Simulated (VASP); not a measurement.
# LaAgS2 (P1) in VASP: single point with r2SCAN

Aim: the single point of LaAgS2 with r2SCAN.

Everything below comes from runs of VASP 6.6.1. Logs are shortened: lines on timing, memory, paths and dates and some standing lists are left out, and cuts for length are marked.

### 1 The cell of the first run

The typed cell holds 4 atoms: a = 6.419 Å, b = 6.419 Å, c = 6.419 Å, α = 38.76°, β = 38.76°, γ = 38.76°.

### 2 Single point, r2SCAN

Input file POSCAR:

```
LaAgS2
1.0
    2.1300357316      1.2297767030      5.9292429295
   -2.1300357316      1.2297767030      5.9292429295
    0.0000000000     -2.4595534060      5.9292429295
Ag La S
1 1 2
Direct
    0.9893098406     -0.0002172216      0.0016507305
    0.5200904393      0.4972434047      0.4930539250
    0.2139300746      0.2802261456      0.2494793590
    0.7349922658      0.7324481770      0.7750618730
```

Input file INCAR.step1:

```
PREC = Accurate
ENCUT = 520
ISMEAR = -1
SIGMA = 0.039
LREAL = False
LASPH = True
NELM = 60
NBANDS = 25
GGA = PE
ALGO = Normal
EDIFF = 1E-4
LWAVE = True
LCHARG = False
```

Input file INCAR.step2:

```
PREC = Accurate
ENCUT = 520
EDIFF = 1E-7
ISMEAR = -1
SIGMA = 0.039
LREAL = False
LASPH = True
NELM = 60
ALGO = Normal
ISIF = 2
LWAVE = False
LCHARG = False
METAGGA = R2SCAN
LMIXTAU = True
NBANDS = 25
ISTART = 1
```

Input file KPOINTS:

```
regular mesh
0
Gamma
  4 4 4
```

Potentials or basis: VASP PAW PBE potentials, release 64 (Ag, La, S).

Run with:

```
cat potpaw_PBE.64/Ag/POTCAR potpaw_PBE.64/La/POTCAR potpaw_PBE.64/S/POTCAR > POTCAR
cp INCAR.step1 INCAR
mpirun -np 1 vasp_std > vasp.out
cp INCAR.step2 INCAR
mpirun -np 1 vasp_std > vasp.out
```

OUTCAR:

```text
PREC = Accurate
   ENCUT = 520
   EDIFF = 1E-7
   ISMEAR = -1
   LREAL = False
   LASPH = True
   NELM = 60
   ISIF = 2
   METAGGA = R2SCAN
   ISTART = 1

 ion  position               nearest neighbor table
   1  0.989  1.000  0.002-   3 2.77   4 2.82   4 2.86   3 2.88   3 2.95   4 2.95
   2  0.520  0.497  0.493-   3 2.66   4 2.81   3 2.87   3 2.95   4 2.96   4 3.02
   3  0.214  0.280  0.249-   2 2.66   1 2.77   2 2.87   1 2.88   1 2.95   2 2.95
   4  0.735  0.732  0.775-   2 2.81   1 2.82   1 2.86   1 2.95   2 2.96   2 3.02

  LATTYP: Found a trigonal (rhomboedric) cell.
 ALAT       =     6.4191373777
 COS(alpha) =     0.7797832075

  Lattice vectors:

 A1 = (   2.1300357316,   1.2297767030,   5.9292429295)
 A2 = (  -2.1300357316,   1.2297767030,   5.9292429295)
 A3 = (   0.0000000000,  -2.4595534060,   5.9292429295)

Analysis of symmetry for initial positions (statically):
=====================================================================
 Subroutine PRICEL returns:
 Original cell was already a primitive cell.

 Routine SETGRP: Setting up the symmetry group for a
 trigonal (rhombohedral) supercell.

 Subroutine GETGRP returns: Found  1 space group operations
 (whereof  1 operations were pure point group operations)
 out of a pool of 12 trial point group operations.

The static configuration has the point symmetry C_1 .

Analysis of symmetry for dynamics (positions and initial velocities):
=====================================================================
 Subroutine PRICEL returns:
 Original cell was already a primitive cell.

 Routine SETGRP: Setting up the symmetry group for a
 trigonal (rhombohedral) supercell.

 Subroutine GETGRP returns: Found  1 space group operations
 (whereof  1 operations were pure point group operations)
 out of a pool of 12 trial point group operations.

The dynamic configuration has the point symmetry C_1 .

 Subroutine INISYM returns: Found  1 space group operations
 (whereof  1 operations are pure point group operations),
 and found     1 'primitive' translations

----------------------------------------------------------------------------------------

                                     Primitive cell

  volume of cell :      93.1888

  direct lattice vectors                    reciprocal lattice vectors
[... 82 lines left out ...]
   PREC   = accura    normal or accurate (medium, high low for compatibility)
   ISTART =      1    job   : 0-new  1-cont  2-samecut
   ICHARG =      0    charge: 1-file 2-atom 10-const
   ISPIN  =      1    spin polarized calculation?
   LNONCOLLINEAR =      F non collinear calculations
   LSORBIT =      F    spin-orbit coupling
   LASPH  =      T    aspherical Exc in radial PAW
   ENCUT  =  520.0 eV  38.22 Ry    6.18 a.u.  11.94 11.94 11.94*2*pi/ulx,y,z
   NELM   =     60;   NELMIN=  2; NELMDL=  0     # of ELM steps
   EDIFF  = 0.1E-06   stopping-criterion for ELM
   LREAL  =      F    real-space projection
   EDIFFG = 0.1E-05   stopping-criterion for IOM
   NSW    =      0    number of steps for IOM
   IBRION =     -1    ionic relax: 0-MD 1-quasi-New 2-CG
   NFREE  =      0    steps in history (QN), initial steepest desc. (CG)
   ISIF   =      2    stress and relaxation
   ISYM   =      2    0-nonsym 1-usesym 2-fastsym
   POTIM  = 0.5000    time-step for ionic-motion
   TEBEG  =    0.0;   TEEND  =   0.0 temperature during run
   PSTRESS=    0.0 pullay stress
   NELECT =      34.0000    total number of electrons
   NUPDOWN=      -1.0000    fix difference up-down
   EMIN   =  10.00;   EMAX   =-10.00  energy-range for DOS
   EFERMI =   0.00;   METHOD = LEGACY
   ISMEAR =    -1;   SIGMA  =   0.04  broadening in eV -4-tet -1-fermi 0-gaus
   EFERMI_NEDOS =   21; number of points for ismear=-14 and -15
   IALGO  =     38    algorithm
   IMIX   =      4    mixing-type and parameters
     AMIX     =   0.40;   BMIX     =  1.00
     AMIX_MAG =   1.60;   BMIX_MAG =  1.00
  volume/ion in A,a.u.               =      23.30       157.22
  Fermi-wavevector in a.u.,A,eV,Ry     =   1.169804  2.210610 18.618789  1.368442
  Thomas-Fermi vector in A             =   2.306272
   LORBIT       =      0    0 simple, 1 ext, 2 COOP (PROOUT), +10 PAW based schemes
   METAGGA = R2SCAN    functional components
   LHFCALC =     F    Hartree Fock is set to
   AEXX    =    0.0000 exact exchange contribution
   IVDW    =     0    specifies the selected vdW correction
   LEPSILON=     F    determine dielectric tensor
   LRPA    =     F    only Hartree local field effects (RPA)
 non-spin polarized calculation
  energy-cutoff  :      520.00
  volume of cell :       93.19
 maximum number of plane-waves:      2524
   NGX = 23   NGY = 23   NGZ = 23

 number of electron      34.0000001 magnetization

 Free energy of the ion-electron system (eV)
  ---------------------------------------------------
  ext. energy  EPLUGINS =         0.00000000
  ---------------------------------------------------
  free energy    TOTEN  =       -73.18737555 eV

  energy without entropy =      -73.18737555  energy(sigma->0) =      -73.18737555

 E-fermi :   6.5043     XC(G=0): -10.5408

 val. band max:        5.6084713787   @ k =  -0.2500   0.0000  -0.2500
 cond. band min:       8.1662025371   @ k =  -0.0000   0.2500   0.2500
 fundamental gap:      2.5577311584
 Fermi energy:         6.5042615386

 k-point     1 :       0.0000    0.0000    0.0000
  band No.  band energies     occupation
      1     -27.0446      2.00000
      2     -10.8018      2.00000
      3     -10.2742      2.00000
      4     -10.2066      2.00000
      5      -6.8948      2.00000
      6      -5.4835      2.00000
[... 661 lines left out ...]
     24       9.5862      0.00000
     25       9.6861      0.00000

 [... further k-points ...]
[... 5 lines left out ...]
  --------------------------------------------------------------------------------------
  -------------------------------------------------------------------------------------
  Total        0.5213186      0.8594137      0.5661286      0.9975854     -0.2748671      1.2879859
  in kB        8.9629325     14.7757392      9.7333432     17.1512985     -4.7257382     22.1441006
  external PRESSURE =      11.1573383 kB  Pullay stress =       0.0000000 kB

 VOLUME and BASIS-vectors are now :
 -----------------------------------------------------------------------------
  energy-cutoff  :      520.00
  volume of cell :       93.19
      direct lattice vectors                 reciprocal lattice vectors
     2.130035732  1.229776703  5.929242929     0.234737846  0.135525959  0.056218532
    -2.130035732  1.229776703  5.929242929    -0.234737846  0.135525959  0.056218532
     0.000000000 -2.459553406  5.929242929     0.000000000 -0.271051917  0.056218532

 POSITION                                       TOTAL-FORCE (eV/Angst)
 -----------------------------------------------------------------------------------
     -0.02231      2.44208     11.80360         0.011259      0.022513      0.154224
      0.04867      0.03840      8.95546        -0.763744     -0.581198     -0.799465
     -0.14121     -0.00591      4.40920         0.861223      0.188851      0.689994
      0.00542     -0.10168     13.29634        -0.108738      0.369834     -0.044753
 -----------------------------------------------------------------------------------
    total drift:                                0.000194     -0.000134     -0.000309

  FREE ENERGIE OF THE ION-ELECTRON SYSTEM (eV)
  ---------------------------------------------------
  free  energy   TOTEN  =       -73.1873755514 eV

  energy  without entropy=      -73.1873755514  energy(sigma->0) =      -73.18737555
```

OUTCAR.step1:

```text
PREC = Accurate
   ENCUT = 520
   ISMEAR = -1
   LREAL = False
   LASPH = True
   NELM = 60
[... 899 lines left out ...]
      0.04867      0.03840      8.95546        -0.718631     -0.546898     -0.756596
     -0.14121     -0.00591      4.40920         0.806678      0.184207      0.622442
      0.00542     -0.10168     13.29634        -0.101548      0.339240     -0.012771
 -----------------------------------------------------------------------------------
    total drift:                                0.003533      0.002557      0.000286

  FREE ENERGIE OF THE ION-ELECTRON SYSTEM (eV)
  ---------------------------------------------------
  free  energy   TOTEN  =       -21.0323457706 eV

  energy  without entropy=      -21.0323457706  energy(sigma->0) =      -21.03234577
```

OSZICAR.step1:

```text
N       E                     dE             d eps       ncg     rms          rms(c)
DAV:   1     0.286050720579E+03    0.28605E+03   -0.13969E+04  1896   0.178E+03
DAV:   2     0.288421107205E+02   -0.25721E+03   -0.22935E+03  2092   0.301E+02
DAV:   3    -0.184329745987E+02   -0.47275E+02   -0.43182E+02  2608   0.131E+02
DAV:   4    -0.222819459011E+02   -0.38490E+01   -0.37926E+01  3047   0.372E+01
DAV:   5    -0.224045724998E+02   -0.12263E+00   -0.12234E+00  2799   0.557E+00    0.844E+00
DAV:   6    -0.210170573817E+02    0.13875E+01   -0.68207E+00  2732   0.216E+01    0.667E+00
DAV:   7    -0.210138054455E+02    0.32519E-02   -0.13316E+00  2222   0.753E+00    0.421E+00
DAV:   8    -0.210262674643E+02   -0.12462E-01   -0.12161E-01  3055   0.237E+00    0.146E+00
DAV:   9    -0.210315816435E+02   -0.53142E-02   -0.14510E-02  3160   0.949E-01    0.280E-01
DAV:  10    -0.210321277364E+02   -0.54609E-03   -0.18371E-03  3028   0.320E-01    0.169E-01
DAV:  11    -0.210323068166E+02   -0.17908E-03   -0.25689E-04  2159   0.143E-01    0.405E-02
DAV:  12    -0.210323457706E+02   -0.38954E-04   -0.66489E-05  1507   0.959E-02
   1 F= -.21032346E+02 E0= -.21032346E+02  d E =-.837955E-11
```

Run time: 5.9 min. Hardware: 1 thread of Intel Xeon 6975P-C (Granite Rapids), shared host; peak memory 0.41 GiB.

What came out:

| Item | Value |
| --- | --- |
| Free energy | -73.1874 eV |
| Pressure | 1.1 GPa |
| Largest force | 1.249 eV/Å |
| Band gap on the k mesh | 2.56 eV (least direct gap 2.63 eV) |

Forces on the atoms (eV/Å):
```
Ag   0.011  0.023  0.154
La  -0.764 -0.581 -0.799
S    0.861  0.189  0.690
S   -0.109  0.370 -0.045
```

Stress tensor (GPa, compression positive):
```
 0.90  1.72  2.21
 1.72  1.48 -0.47
 2.21 -0.47  0.97
```

Levels at points of the mesh, in eV from the valence-band top:
```csv
k point,band 14,band 15,band 16,band 17,band 18,band 19,band 20,band 21
"(0.00, 0.00, 0.00)",-1.46,-1.14,-0.98,-0.61,2.82,3.36,3.45,3.56
"(0.50, 0.00, 0.00)",-2.50,-2.16,-0.36,-0.19,2.86,3.22,3.65,3.74
"(0.00, 0.50, 0.00)",-2.62,-2.24,-0.29,-0.25,3.16,3.44,3.62,3.70
"(0.00, 0.00, 0.50)",-2.48,-2.15,-0.38,-0.20,2.95,3.32,3.65,3.71
"(0.50, 0.50, 0.00)",-1.85,-1.27,-0.85,-0.52,2.69,3.41,3.55,3.63
"(0.50, 0.00, 0.50)",-1.78,-1.39,-1.06,-0.48,2.79,3.48,3.55,3.66
"(0.00, 0.50, 0.50)",-1.82,-1.19,-0.94,-0.54,2.59,3.26,3.60,3.63
"(0.50, 0.50, 0.50)",-2.33,-2.13,-0.26,-0.12,3.13,3.18,3.35,3.53
```

Caveat: the k points lie up to 0.43 Å⁻¹ apart; the PAW data sets were made with another functional, which shifts forces and pressure a little; spin-orbit coupling is left out, which moves the levels of the heavy elements.
